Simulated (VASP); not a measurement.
Set up this calculation in VASP 6.6.1, as the native input.

| Item | Value |
| --- | --- |
| Task | single point |
| Functional | PBEsol |
| Potentials or basis | VASP PAW PBE potentials, release 64 (P, Sb, Ga_d) |
| Cutoff | 520 eV |
| k mesh | 3 × 3 × 2 |
| Occupations | fermi-dirac, width 0.146 eV |
| Spin | no spin polarisation |
| Dipole correction | no |
| Further INCAR settings | LREAL = Auto; ALGO = Normal; EDIFF = 1e-06; NBANDS = 86 |

The structure of Ga2SbP lies in POSCAR:

```
Ga2SbP
1.0
    8.1710381533      0.0000000000      0.0000000000
   -4.0855190767      7.0763266161      0.0000000000
    0.0000000000      0.0000000000      6.7573349523
P Sb Ga
4 4 8
Direct
    0.3188182303      0.1889647090     -0.0011078332
    0.3262987521      0.6742946247      0.0045914551
    0.8266670879      0.1564847215     -0.0327386465
    0.8115481192      0.6584339945      0.0220578084
    0.1791707604      0.3329792600      0.4806670119
    0.1565896750      0.8342512041      0.4731152181
    0.6641246616      0.3193726240      0.4907418418
    0.6714365401      0.8457252364      0.5333972676
    0.3372652037      0.1496756803      0.6535569172
    0.1480432268      0.3374594093      0.0716976446
    0.3287071106      0.6889455878      0.6571938540
    0.1475714813      0.8206485250      0.0878150934
    0.8440197790      0.1734197793      0.6161621452
    0.6798472968      0.3566714960      0.1056617742
    0.8312143694      0.6498421073      0.6903338421
    0.6790327485      0.8510004310      0.1201626093
```

The input as run:

INCAR

```
SYSTEM = Ga2SbP
  ALGO = Normal
  EDIFF = 1E-6
  ENCUT = 520
  GGA = PS
  ISIF = 2
  ISMEAR = -1
  LASPH = .True.
  LCHARG = .False.
  LREAL = Auto
  LWAVE = .False.
  NBANDS = 86
  NELM = 100
  PREC = Accurate
  SIGMA = 0.146
```

KPOINTS

```
k-points
0
Gamma
  3 3 2
  0 0 0
```

Potentials or basis: VASP PAW PBE potentials, release 64 (P, Sb, Ga_d).

Launch:

```console
$ cat potpaw_PBE.64/P/POTCAR potpaw_PBE.64/Sb/POTCAR potpaw_PBE.64/Ga_d/POTCAR > POTCAR
$ mpirun -np 1 vasp_std > vasp.out
```

Results of the run:

The pressure is 0.4 GPa, the largest force is 2.671 eV/Å and the band gap on the k mesh is zero (band 72 reaches 5.20 eV, above the bottom of band 73 at 4.97 eV).

Caveat: the k points lie up to 0.46 Å⁻¹ apart; the PAW data sets were made with another functional, which shifts forces and pressure a little; spin-orbit coupling is left out, which moves the levels of the heavy elements.

Wall time 9.4 min on 1 thread of Intel(R) Xeon(R) Platinum 8488C (Sapphire Rapids) (shared host), peak memory 0.58 GiB.
